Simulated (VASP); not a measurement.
# BeH2 (Ibam) in VASP: electric field gradients with r2SCAN

Aim: the electric field gradients of BeH2 with r2SCAN.

Program: VASP 6.6.1. These are calculated values, not measurements. Logs are shortened: lines on timing, memory, paths and dates and some standing lists are left out, and cuts for length are marked.

### 1 The cell of the first run

Symmetry: Ibam, No. 72, orthorhombic system. The conventional cell has a = 4.160 Å, b = 9.082 Å, c = 7.707 Å, α = 90.00°, β = 90.00°, γ = 90.00°. Be (site symmetry m) has 4 H at 1.44 Å within 1.9 Å. Be (site symmetry 222) has 4 H at 1.44 Å within 1.9 Å. H (site symmetry m) has 2 Be at 1.44 Å within 1.9 Å. H (site symmetry 1) has 2 Be at 1.44 Å within 1.9 Å.

### 2 Electric field gradients, r2SCAN

POSCAR

```
BeH2
1.0
   -2.0800000000      4.5410000000      3.8535000000
    2.0800000000     -4.5410000000      3.8535000000
    2.0800000000      4.5410000000     -3.8535000000
Be H
6 12
Direct
    0.1674014373      0.1198895040      0.2872909412
    0.8325985627      0.8801104960      0.7127090588
    0.6674014373      0.3801104960      0.0475119333
    0.3325985627      0.6198895040      0.9524880667
    0.7500000000      0.7500000000      0.0000000000
    0.2500000000      0.2500000000      0.0000000000
    0.3083358958      0.2783042793      0.5866401751
    0.6916641042      0.7216957207      0.4133598249
    0.8083358958      0.2216957207      0.0300316165
    0.1916641042      0.7783042793      0.9699683835
    0.9364252513      0.0704724469      0.3098366852
    0.7606357618      0.6265885662      0.6901633148
    0.7393642382      0.4295275531      0.8659528044
    0.5635747487      0.8734114338      0.1340471956
    0.0635747487      0.9295275531      0.6901633148
    0.2393642382      0.3734114338      0.3098366852
    0.2606357618      0.5704724469      0.1340471956
    0.4364252513      0.1265885662      0.8659528044
```

INCAR.step1

```
PREC = Accurate ; ENCUT = 520
ISMEAR = -1 ; SIGMA = 0.02
LREAL = Auto ; LASPH = True
NELM = 100 ; NBANDS = 27
GGA = PE ; ALGO = Normal
EDIFF = 1E-4 ; LWAVE = True
LCHARG = False
```

INCAR.step2

```
PREC = Accurate ; ENCUT = 520
EDIFF = 1E-8 ; ISMEAR = -1
SIGMA = 0.02 ; LREAL = Auto
LASPH = True ; NELM = 100
ALGO = Normal ; ISIF = 2
LWAVE = False ; LCHARG = False
METAGGA = R2SCAN ; LMIXTAU = True
LEFG = True ; NBANDS = 27
ISTART = 1
```

KPOINTS

```
Automatic mesh
0
Gamma
  8 8 8
```

Potentials or basis: VASP PAW PBE potentials, release 64 (Be, H).

On the command line:

```console
cat potpaw_PBE.64/Be/POTCAR potpaw_PBE.64/H/POTCAR > POTCAR
cp INCAR.step1 INCAR
mpirun -np 1 vasp_std > vasp.out
cp INCAR.step2 INCAR
mpirun -np 1 vasp_std > vasp.out
```

OUTCAR:

```text
PREC = Accurate
   ENCUT = 520
   EDIFF = 1E-8
   ISMEAR = -1
   LREAL = Auto
   LASPH = True
   NELM = 100
   ISIF = 2
   METAGGA = R2SCAN
   ISTART = 1

 ion  position               nearest neighbor table
   1  0.167  0.120  0.287-  16 1.44  11 1.44  10 1.44   7 1.44
   2  0.833  0.880  0.713-  12 1.44  15 1.44   9 1.44   8 1.44
   3  0.667  0.380  0.048-  13 1.44  18 1.44   8 1.44   9 1.44
   4  0.333  0.620  0.952-  17 1.44  14 1.44   7 1.44  10 1.44
   5  0.750  0.750  0.000-  13 1.44  14 1.44  11 1.44  12 1.44
   6  0.250  0.250  0.000-  17 1.44  18 1.44  15 1.44  16 1.44
   7  0.308  0.278  0.587-   4 1.44   1 1.44
   8  0.692  0.722  0.413-   3 1.44   2 1.44
   9  0.808  0.222  0.030-   2 1.44   3 1.44
  10  0.192  0.778  0.970-   1 1.44   4 1.44
  11  0.936  0.070  0.310-   1 1.44   5 1.44
  12  0.761  0.627  0.690-   2 1.44   5 1.44
  13  0.739  0.430  0.866-   3 1.44   5 1.44
  14  0.564  0.873  0.134-   4 1.44   5 1.44
  15  0.064  0.930  0.690-   2 1.44   6 1.44
  16  0.239  0.373  0.310-   1 1.44   6 1.44
  17  0.261  0.570  0.134-   4 1.44   6 1.44
  18  0.436  0.127  0.866-   3 1.44   6 1.44

  LATTYP: Found a body centered orthorhombic cell.
 ALAT       =     4.1600000000
 B/A-ratio  =     1.8526442308
 C/A-ratio  =     2.1831730769

  Lattice vectors:

 A1 = (   2.0800000000,  -4.5410000000,  -3.8535000000)
 A2 = (  -2.0800000000,  -4.5410000000,   3.8535000000)
 A3 = (  -2.0800000000,   4.5410000000,  -3.8535000000)

Analysis of symmetry for initial positions (statically):
=====================================================================
 Subroutine PRICEL returns:
 Original cell was already a primitive cell.

 Routine SETGRP: Setting up the symmetry group for a
 body centered orthorhombic supercell.

 Subroutine GETGRP returns: Found  8 space group operations
 (whereof  4 operations were pure point group operations)
 out of a pool of  8 trial point group operations.

The static configuration has the point symmetry C_2h.
 The point group associated with its full space group is D_2h.

Analysis of symmetry for dynamics (positions and initial velocities):
=====================================================================
 Subroutine PRICEL returns:
 Original cell was already a primitive cell.

 Routine SETGRP: Setting up the symmetry group for a
 body centered orthorhombic supercell.

 Subroutine GETGRP returns: Found  8 space group operations
 (whereof  4 operations were pure point group operations)
 out of a pool of  8 trial point group operations.

The dynamic configuration has the point symmetry C_2h.
 The point group associated with its full space group is D_2h.

 Subroutine INISYM returns: Found  8 space group operations
 (whereof  4 operations are pure point group operations),
 and found     1 'primitive' translations

----------------------------------------------------------------------------------------

                                     Primitive cell

  volume of cell :     145.5895

  direct lattice vectors                    reciprocal lattice vectors
    -2.080000000  4.541000000  3.853500000     0.000000000  0.110107906  0.129752173
     2.080000000 -4.541000000  3.853500000     0.240384615  0.000000000  0.129752173
     2.080000000  4.541000000 -3.853500000     0.240384615  0.110107906  0.000000000

  length of vectors
     6.308450146  6.308450146  6.308450146     0.170174550  0.273167329  0.264402183

  position of ions in fractional coordinates (direct lattice)
     0.167401437  0.119889504  0.287290941
     0.832598563  0.880110496  0.712709059
     0.667401437  0.380110496  0.047511933
     0.332598563  0.619889504  0.952488067
     0.750000000  0.750000000  0.000000000
     0.250000000  0.250000000  0.000000000
[... 10 lines left out ...]
     0.260635762  0.570472447  0.134047196
     0.436425251  0.126588566  0.865952804

  ion indices of the primitive-cell ions
   primitive index   ion index
                 1           1
                 2           2
                 3           3
                 4           4
                 5           5
                 6           6
[... 10 lines left out ...]
                17          17
                18          18

----------------------------------------------------------------------------------------

 KPOINTS: Automatic mesh

Automatic generation of k-mesh.
 Grid dimensions read from file:
[... 51 lines left out ...]
   dimension x,y,z NGXF=    96 NGYF=   96 NGZF=   96
   ions per type =               6  12
   NGX,Y,Z   is equivalent  to a cutoff of  12.65, 12.65, 12.65 a.u.
   NGXF,Y,Z  is equivalent  to a cutoff of  25.30, 25.30, 25.30 a.u.
 SYSTEM =  unknown system
   PREC   = accura    normal or accurate (medium, high low for compatibility)
   ISTART =      1    job   : 0-new  1-cont  2-samecut
   ICHARG =      0    charge: 1-file 2-atom 10-const
   ISPIN  =      1    spin polarized calculation?
   LNONCOLLINEAR =      F non collinear calculations
   LSORBIT =      F    spin-orbit coupling
   LASPH  =      T    aspherical Exc in radial PAW
   ENCUT  =  520.0 eV  38.22 Ry    6.18 a.u.  11.73 11.73 11.73*2*pi/ulx,y,z
   NELM   =    100;   NELMIN=  2; NELMDL=  0     # of ELM steps
   EDIFF  = 0.1E-07   stopping-criterion for ELM
   LREAL  =      T    real-space projection
   EDIFFG = 0.1E-06   stopping-criterion for IOM
   NSW    =      0    number of steps for IOM
   IBRION =     -1    ionic relax: 0-MD 1-quasi-New 2-CG
   NFREE  =      0    steps in history (QN), initial steepest desc. (CG)
   ISIF   =      2    stress and relaxation
   ISYM   =      2    0-nonsym 1-usesym 2-fastsym
   POTIM  = 0.5000    time-step for ionic-motion
   TEBEG  =    0.0;   TEEND  =   0.0 temperature during run
   PSTRESS=    0.0 pullay stress
   NELECT =      24.0000    total number of electrons
   NUPDOWN=      -1.0000    fix difference up-down
   EMIN   =  10.00;   EMAX   =-10.00  energy-range for DOS
   EFERMI =   0.00;   METHOD = LEGACY
   ISMEAR =    -1;   SIGMA  =   0.02  broadening in eV -4-tet -1-fermi 0-gaus
   EFERMI_NEDOS =   21; number of points for ismear=-14 and -15
   IALGO  =     38    algorithm
   IMIX   =      4    mixing-type and parameters
     AMIX     =   0.40;   BMIX     =  1.00
     AMIX_MAG =   1.60;   BMIX_MAG =  1.00
  volume/ion in A,a.u.               =       8.09        54.58
  Fermi-wavevector in a.u.,A,eV,Ry     =   0.897639  1.696292 10.962980  0.805756
  Thomas-Fermi vector in A             =   2.020249
   LORBIT       =      0    0 simple, 1 ext, 2 COOP (PROOUT), +10 PAW based schemes
   METAGGA = R2SCAN    functional components
   LHFCALC =     F    Hartree Fock is set to
   AEXX    =    0.0000 exact exchange contribution
   IVDW    =     0    specifies the selected vdW correction
   LEPSILON=     F    determine dielectric tensor
   LRPA    =     F    only Hartree local field effects (RPA)
 non-spin polarized calculation
  energy-cutoff  :      520.00
  volume of cell :      145.59
 maximum number of plane-waves:      3938
   NGX = 23   NGY = 23   NGZ = 23

 number of electron      24.0000000 magnetization

 Free energy of the ion-electron system (eV)
  ---------------------------------------------------
  ext. energy  EPLUGINS =         0.00000000
  ---------------------------------------------------
  free energy    TOTEN  =       -69.09891884 eV

  energy without entropy =      -69.09891884  energy(sigma->0) =      -69.09891884

 E-fermi :  -2.2236     XC(G=0):  -8.2694

 val. band max:       -2.6564424947   @ k =   0.5000   0.5000   0.5000
 cond. band min:       3.4225454230   @ k =   0.5000   0.5000   0.5000
 fundamental gap:      6.0789879178
 Fermi energy:        -2.2236436657

 k-point     1 :       0.0000    0.0000    0.0000
  band No.  band energies     occupation
      1      -9.2971      2.00000
      2      -6.9454      2.00000
      3      -6.3043      2.00000
      4      -5.9263      2.00000
      5      -4.6621      2.00000
      6      -4.5808      2.00000
[... 637 lines left out ...]
     23       7.9197      0.00000
     24       9.4571      0.00000

 [... further k-points ...]

 [bands above 24 left out]

------------------------ aborting loop because EDIFF is reached ----------------------------------------

  FORCE on cell =-STRESS in cart. coord.  units (eV):
  Direction    XX          YY          ZZ          XY          YZ          ZX
  --------------------------------------------------------------------------------------
  -------------------------------------------------------------------------------------
  Total       -1.1168219     -1.2841119     -1.1207698     -0.0000000      0.0000000      0.0000000
  in kB      -12.2903521    -14.1313370    -12.3337973     -0.0000000      0.0000000      0.0000000
  external PRESSURE =     -12.9184955 kB  Pullay stress =       0.0000000 kB

 VOLUME and BASIS-vectors are now :
 -----------------------------------------------------------------------------
  energy-cutoff  :      520.00
  volume of cell :      145.59
      direct lattice vectors                 reciprocal lattice vectors
    -2.080000000  4.541000000  3.853500000     0.000000000  0.110107906  0.129752173
     2.080000000 -4.541000000  3.853500000     0.240384615  0.000000000  0.129752173
     2.080000000  4.541000000 -3.853500000     0.240384615  0.110107906  0.000000000

 POSITION                                       TOTAL-FORCE (eV/Angst)
 -----------------------------------------------------------------------------------
      0.49874      1.52034      0.00000         0.037790      0.031437      0.000000
      1.58126      3.02066      3.85350        -0.037790     -0.031437     -0.000000
     -0.49874      1.52034      3.85350        -0.037790      0.031437      0.000000
      2.57874      3.02066      0.00000         0.037790     -0.031437     -0.000000
      0.00000      0.00000      5.78025         0.000000      0.000000     -0.000000
      0.00000      0.00000      1.92675         0.000000      0.000000     -0.000000
[... 10 lines left out ...]
      0.92328     -0.79826      2.68612        -0.042914     -0.000235      0.019187
      1.15672      5.33926     -1.16738         0.042914      0.000235      0.019187
 -----------------------------------------------------------------------------------
    total drift:                               -0.000000      0.000000     -0.000000

  FREE ENERGIE OF THE ION-ELECTRON SYSTEM (eV)
  ---------------------------------------------------
  free  energy   TOTEN  =       -69.0989188406 eV

  energy  without entropy=      -69.0989188406  energy(sigma->0) =      -69.09891884

 Electric field gradients (V/A^2)
---------------------------------------------------------------------
 ion       V_xx      V_yy      V_zz      V_xy      V_xz      V_yz
---------------------------------------------------------------------
   1       0.443     0.120    -0.562     0.267     0.000     0.000
   2       0.443     0.120    -0.562     0.267     0.000     0.000
   3       0.443     0.120    -0.562    -0.267     0.000    -0.000
   4       0.443     0.120    -0.562    -0.267     0.000    -0.000
   5      -0.654     0.366     0.288    -0.000    -0.000    -0.000
   6      -0.654     0.366     0.288    -0.000    -0.000    -0.000
[... 10 lines left out ...]
  17      -3.546    -0.946     4.492    -3.052     2.068   -10.252
  18      -3.545    -0.946     4.492    -3.052    -2.066    10.255
---------------------------------------------------------------------

 Electric field gradients after diagonalization (V/A^2)
 (convention: |V_zz| > |V_xx| > |V_yy|)
----------------------------------------------------------------------
 ion       V_xx      V_yy      V_zz     asymmetry (V_yy - V_xx)/ V_zz
----------------------------------------------------------------------
   1      -0.562    -0.031     0.593       0.897
   2      -0.562    -0.031     0.593       0.897
   3      -0.562    -0.031     0.593       0.897
   4      -0.562    -0.031     0.593       0.897
   5       0.366     0.288    -0.654       0.118
   6       0.366     0.288    -0.654       0.118
[... 10 lines left out ...]
  17      -9.103    -4.014    13.117       0.388
  18      -9.106    -4.014    13.119       0.388
----------------------------------------------------------------------

           NMR quadrupolar parameters

 Cq : quadrupolar parameter    Cq=e*Q*V_zz/h
 eta: asymmetry parameters     (V_yy - V_xx)/ V_zz
 Q  : nuclear electric quadrupole moment in mb (millibarn)
----------------------------------------------------------------------
 ion       Cq(MHz)       eta       Q (mb)
----------------------------------------------------------------------
   1       0.001       0.897       1.000
   2       0.001       0.897       1.000
   3       0.001       0.897       1.000
   4       0.001       0.897       1.000
   5      -0.002       0.118       1.000
   6      -0.002       0.118       1.000
[... 10 lines left out ...]
  17       0.032       0.388       1.000
  18       0.032       0.388       1.000
----------------------------------------------------------------------
```

Run time: 46 min. Hardware: 1 thread of Intel Xeon 6975P-C, shared host; peak memory 0.49 GiB.

What came out:

```yaml
Free_energy: -69.0989 eV
Pressure: -1.3 GPa
Largest_force: 0.049 eV/Å
Band_gap_on_the_k_mesh: 6.08 eV, direct
```

Forces in eV/Å, atoms in the order of the input:
```
Be   0.038  0.031  0.000
Be  -0.038 -0.031  0.000
Be  -0.038  0.031  0.000
Be   0.038 -0.031  0.000
Be   0.000  0.000  0.000
Be   0.000  0.000  0.000
H    0.020 -0.015  0.000
H   -0.020  0.015  0.000
H   -0.020 -0.015  0.000
H    0.020  0.015  0.000
H   -0.043  0.000  0.019
H    0.043  0.000  0.019
H    0.043  0.000 -0.019
H   -0.043  0.000 -0.019
H    0.043  0.000 -0.019
H   -0.043  0.000 -0.019
H   -0.043  0.000  0.019
H    0.043  0.000  0.019
```

Electric field gradients, principal values (V/Å²):
```csv
atom,least,middle,greatest (by size)
1 Be,-0.031,-0.562,0.593
2 Be,-0.031,-0.562,0.593
3 Be,-0.031,-0.562,0.593
4 Be,-0.031,-0.562,0.593
5 Be,0.288,0.366,-0.654
6 Be,0.288,0.366,-0.654
7 H,-4.756,-9.256,14.012
8 H,-4.756,-9.256,14.012
9 H,-4.756,-9.256,14.012
10 H,-4.756,-9.256,14.012
11 H,-4.015,-9.105,13.120
12 H,-4.014,-9.104,13.117
13 H,-4.014,-9.103,13.117
14 H,-4.014,-9.106,13.119
15 H,-4.015,-9.105,13.120
16 H,-4.014,-9.104,13.117
17 H,-4.014,-9.103,13.117
18 H,-4.014,-9.106,13.119
```

Caveat: without QUAD_EFG the Cq values of the log hold for a quadrupole moment of 1 mb, not for the nuclei; the PAW data sets were made with another functional, which shifts forces and pressure a little. A k mesh can miss the band edges.
